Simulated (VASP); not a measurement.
# Ta5Si (P6/mmm) in VASP: a series of runs, part 2 of 3

VASP 6.6.1. The steps go on from the part before.

**3. Single point, PBE**

Input file INCAR:

```
  PREC = Accurate
  ENCUT = 500
  EDIFF = 1E-6
  ISMEAR = 0
  SIGMA = 0.2
  LREAL = F
  LASPH = T
  NELM = 120
  ALGO = Normal
  ISIF = 2
  LWAVE = F
  LCHARG = T
  GGA = PE
  LELF = T
  LVHAR = T
  NBANDS = 38
  GGA_COMPAT = F
```

Input file KPOINTS:

```
regular mesh
0
Gamma
  4 4 3
```

Input file POSCAR:

```
Ta5Si
1.0
    4.7535742480     -0.0000000031      0.0000000000
   -2.3767871213      4.1167160591      0.0000000000
    0.0000000000      0.0000000000      5.4350234834
Ta Si
5 1
Direct
    0.3333333333      0.6666666667      0.2444697191
    0.6666666667      0.3333333333      0.2444697191
    0.6666666667      0.3333333333      0.7555302809
    0.3333333333      0.6666666667      0.7555302809
    0.0000000000      0.0000000000      0.0000000000
    0.0000000000      0.0000000000      0.5000000000
```

Potentials or basis: VASP PAW PBE potentials, release 64 (Ta_pv, Si).

On the command line:

```bash
$ cat potpaw_PBE.64/Ta_pv/POTCAR potpaw_PBE.64/Si/POTCAR > POTCAR
$ mpirun -np 1 vasp_std > vasp.out
```

OUTCAR:

```text
PREC = Accurate
   ENCUT = 500
   EDIFF = 1E-6
   ISMEAR = 0
   LREAL = F
   LASPH = T
   NELM = 120
   ISIF = 2
   GGA = PE

 ion  position               nearest neighbor table
   1  0.333  0.667  0.244-   4 2.66   2 2.74   2 2.74   2 2.74   4 2.78   5 3.05   5 3.05   5 3.05
                             6 3.08   6 3.08   6 3.08
   2  0.667  0.333  0.244-   3 2.66   1 2.74   1 2.74   1 2.74   3 2.78   5 3.05   5 3.05   5 3.05
                             6 3.08   6 3.08   6 3.08
   3  0.667  0.333  0.756-   2 2.66   4 2.74   4 2.74   4 2.74   2 2.78   5 3.05   5 3.05   5 3.05
                             6 3.08   6 3.08   6 3.08
   4  0.333  0.667  0.756-   1 2.66   3 2.74   3 2.74   3 2.74   1 2.78   5 3.05   5 3.05   5 3.05
                             6 3.08   6 3.08   6 3.08
   5  0.000  0.000  0.000-   6 2.72   6 2.72   3 3.05   4 3.05   1 3.05   2 3.05   1 3.05   4 3.05
                             2 3.05   3 3.05   2 3.05   3 3.05   1 3.05   4 3.05
   6  0.000  0.000  0.500-   5 2.72   5 2.72   3 3.08   4 3.08   1 3.08   2 3.08   1 3.08   4 3.08
                             2 3.08   3 3.08   2 3.08   3 3.08   1 3.08   4 3.08

  LATTYP: Found a hexagonal cell.
 ALAT       =     4.7535742480
 C/A-ratio  =     1.1433551260

  Lattice vectors:

 A1 = (   4.7535742480,  -0.0000000031,   0.0000000000)
 A2 = (  -2.3767871213,   4.1167160591,   0.0000000000)
 A3 = (   0.0000000000,   0.0000000000,   5.4350234834)

Analysis of symmetry for initial positions (statically):
=====================================================================
 Subroutine PRICEL returns:
 Original cell was already a primitive cell.

 Routine SETGRP: Setting up the symmetry group for a
 hexagonal supercell.

 Subroutine GETGRP returns: Found 24 space group operations
 (whereof 24 operations were pure point group operations)
 out of a pool of 24 trial point group operations.

The static configuration has the point symmetry D_6h.

Analysis of symmetry for dynamics (positions and initial velocities):
=====================================================================
 Subroutine PRICEL returns:
 Original cell was already a primitive cell.

 Routine SETGRP: Setting up the symmetry group for a
 hexagonal supercell.

 Subroutine GETGRP returns: Found 24 space group operations
 (whereof 24 operations were pure point group operations)
 out of a pool of 24 trial point group operations.

The dynamic configuration has the point symmetry D_6h.

 Subroutine INISYM returns: Found 24 space group operations
 (whereof 24 operations are pure point group operations),
 and found     1 'primitive' translations

----------------------------------------------------------------------------------------

                                     Primitive cell

  volume of cell :     106.3586

  direct lattice vectors                    reciprocal lattice vectors
     4.753574248 -0.000000003  0.000000000     0.210368020  0.121456033  0.000000000
    -2.376787121  4.116716059  0.000000000     0.000000000  0.242912065  0.000000000
     0.000000000  0.000000000  5.435023483     0.000000000  0.000000000  0.183991845

  length of vectors
     4.753574248  4.753574248  5.435023483     0.242912065  0.242912065  0.183991845

  position of ions in fractional coordinates (direct lattice)
     0.333333333  0.666666667  0.244469719
     0.666666667  0.333333333  0.244469719
     0.666666667  0.333333333  0.755530281
     0.333333333  0.666666667  0.755530281
     0.000000000  0.000000000  0.000000000
[... 35 lines left out ...]
 Found      8 irreducible k-points:

 Following reciprocal coordinates:
            Coordinates               Weight
  0.000000  0.000000  0.000000      1.000000
  0.250000 -0.000000  0.000000      6.000000
  0.500000 -0.000000  0.000000      3.000000
  0.250000  0.250000  0.000000      6.000000
  0.000000  0.000000  0.333333      2.000000
  0.250000 -0.000000  0.333333     12.000000
  0.500000 -0.000000  0.333333      6.000000
  0.250000  0.250000  0.333333     12.000000
   k-points           NKPTS =      8   k-points in BZ     NKDIM =      8   number of bands    NBANDS=     38
   number of dos      NEDOS =    301   number of ions     NIONS =      6
   total plane-waves  NPLWV =  51840
   dimension x,y,z NGX =    36 NGY =   36 NGZ =   40
   dimension x,y,z NGXF=    72 NGYF=   72 NGZF=   80
   ions per type =               5   1
   NGX,Y,Z   is equivalent  to a cutoff of  12.59, 12.59, 12.24 a.u.
   NGXF,Y,Z  is equivalent  to a cutoff of  25.18, 25.18, 24.47 a.u.
 SYSTEM =  unknown system
   PREC   = accura    normal or accurate (medium, high low for compatibility)
   ISTART =      0    job   : 0-new  1-cont  2-samecut
   ICHARG =      2    charge: 1-file 2-atom 10-const
   ISPIN  =      1    spin polarized calculation?
   LNONCOLLINEAR =      F non collinear calculations
   LSORBIT =      F    spin-orbit coupling
   LASPH  =      T    aspherical Exc in radial PAW
   ENCUT  =  500.0 eV  36.75 Ry    6.06 a.u.   8.67  8.67  9.91*2*pi/ulx,y,z
   NELM   =    120;   NELMIN=  2; NELMDL= -5     # of ELM steps
   EDIFF  = 0.1E-05   stopping-criterion for ELM
   LREAL  =      F    real-space projection
[... 7 lines left out ...]
   TEBEG  =    0.0;   TEEND  =   0.0 temperature during run
   PSTRESS=    0.0 pullay stress
   NELECT =      59.0000    total number of electrons
   NUPDOWN=      -1.0000    fix difference up-down
   EMIN   =  10.00;   EMAX   =-10.00  energy-range for DOS
   EFERMI =   0.00;   METHOD = LEGACY
   ISMEAR =     0;   SIGMA  =   0.20  broadening in eV -4-tet -1-fermi 0-gaus
   EFERMI_NEDOS =   21; number of points for ismear=-14 and -15
   IALGO  =     38    algorithm
   IMIX   =      4    mixing-type and parameters
     AMIX     =   0.40;   BMIX     =  1.00
     AMIX_MAG =   1.60;   BMIX_MAG =  1.00
  volume/ion in A,a.u.               =      17.73       119.62
  Fermi-wavevector in a.u.,A,eV,Ry     =   1.345141  2.541949 24.618457  1.809406
  Thomas-Fermi vector in A             =   2.473078
   LORBIT       =      0    0 simple, 1 ext, 2 COOP (PROOUT), +10 PAW based schemes
   GGA     = PE    functional components
   LHFCALC =     F    Hartree Fock is set to
   AEXX    =    0.0000 exact exchange contribution
   IVDW    =     0    specifies the selected vdW correction
   LEPSILON=     F    determine dielectric tensor
   LRPA    =     F    only Hartree local field effects (RPA)
 non-spin polarized calculation
 Gauss-broadening in eV      SIGMA  =   0.20
  energy-cutoff  :      500.00
  volume of cell :      106.36
 maximum number of plane-waves:      2714
 NGX is ok and might be reduce to    36

 number of electron      58.9999993 magnetization

 Free energy of the ion-electron system (eV)
  ---------------------------------------------------
  ext. energy  EPLUGINS =         0.00000000
  ---------------------------------------------------
  free energy    TOTEN  =       -63.67815464 eV

  energy without entropy =      -63.58665680  energy(sigma->0) =      -63.63240572

 E-fermi :   6.4656     XC(G=0): -12.3033

 val. band max:        6.3608931889   @ k =   0.2500  -0.0000   0.0000
 cond. band min:       6.5790821992   @ k =   0.2500  -0.0000   0.3333
 fundamental gap:      0.2181890103
 Fermi energy:         6.4655827917

 k-point     1 :       0.0000    0.0000    0.0000
  band No.  band energies     occupation
      1     -28.3195      2.00000
      2     -28.1148      2.00000
      3     -28.1148      2.00000
      4     -28.0753      2.00000
      5     -28.0399      2.00000
      6     -27.9460      2.00000
[... 317 lines left out ...]
     37       9.3114      0.00000
     38       9.6428      0.00000

------------------------ aborting loop because EDIFF is reached ----------------------------------------

  FORCE on cell =-STRESS in cart. coord.  units (eV):
  Direction    XX          YY          ZZ          XY          YZ          ZX
  --------------------------------------------------------------------------------------
  -------------------------------------------------------------------------------------
  Total        0.3867595      0.3867595     -0.0165124      0.0000000     -0.0000000      0.0000000
  in kB        5.8261143      5.8261143     -0.2487416      0.0000000     -0.0000000      0.0000000
  external PRESSURE =       3.8011623 kB  Pullay stress =       0.0000000 kB

 VOLUME and BASIS-vectors are now :
 -----------------------------------------------------------------------------
  energy-cutoff  :      500.00
  volume of cell :      106.36
      direct lattice vectors                 reciprocal lattice vectors
     4.753574248 -0.000000003  0.000000000     0.210368020  0.121456033  0.000000000
    -2.376787121  4.116716059  0.000000000     0.000000000  0.242912065  0.000000000
     0.000000000  0.000000000  5.435023483     0.000000000  0.000000000  0.183991845

 POSITION                                       TOTAL-FORCE (eV/Angst)
 -----------------------------------------------------------------------------------
      0.00000      2.74448      1.32870         0.000000     -0.000000      0.016659
      2.37679      1.37224      1.32870        -0.000000     -0.000000      0.016659
      2.37679      1.37224      4.10632        -0.000000      0.000000     -0.016659
      0.00000      2.74448      4.10632         0.000000      0.000000     -0.016659
      0.00000      0.00000      0.00000         0.000000     -0.000000     -0.000000
      0.00000      0.00000      2.71751         0.000000     -0.000000     -0.000000
 -----------------------------------------------------------------------------------
    total drift:                               -0.000000     -0.000000      0.000000

  FREE ENERGIE OF THE ION-ELECTRON SYSTEM (eV)
  ---------------------------------------------------
  free  energy   TOTEN  =       -63.6781546350 eV

  energy  without entropy=      -63.5866568028  energy(sigma->0) =      -63.63240572
```

It took 34 s on 1 thread of Intel Xeon 8481C, shared host; peak memory 0.22 GiB.

Results:

* Free energy: -63.6782 eV
* Pressure: 0.4 GPa
* Largest force: 0.017 eV/Å
* Band gap on the k mesh: zero (an odd number of electrons rules out a gap without spin polarisation)

Forces on the atoms (eV/Å):
```
Ta   0.000  0.000  0.017
Ta   0.000  0.000  0.017
Ta   0.000  0.000 -0.017
Ta   0.000  0.000 -0.017
Ta   0.000  0.000  0.000
Si   0.000  0.000  0.000
```

Caveat: the k points lie up to 0.39 Å⁻¹ apart, too coarse for converged energies and pressures of a metal; spin-orbit coupling is left out, which moves the levels of the heavy elements.

[end of part 2 of 3]

The gap in the log of VASP goes by the Fermi energy; the results here count the filled bands.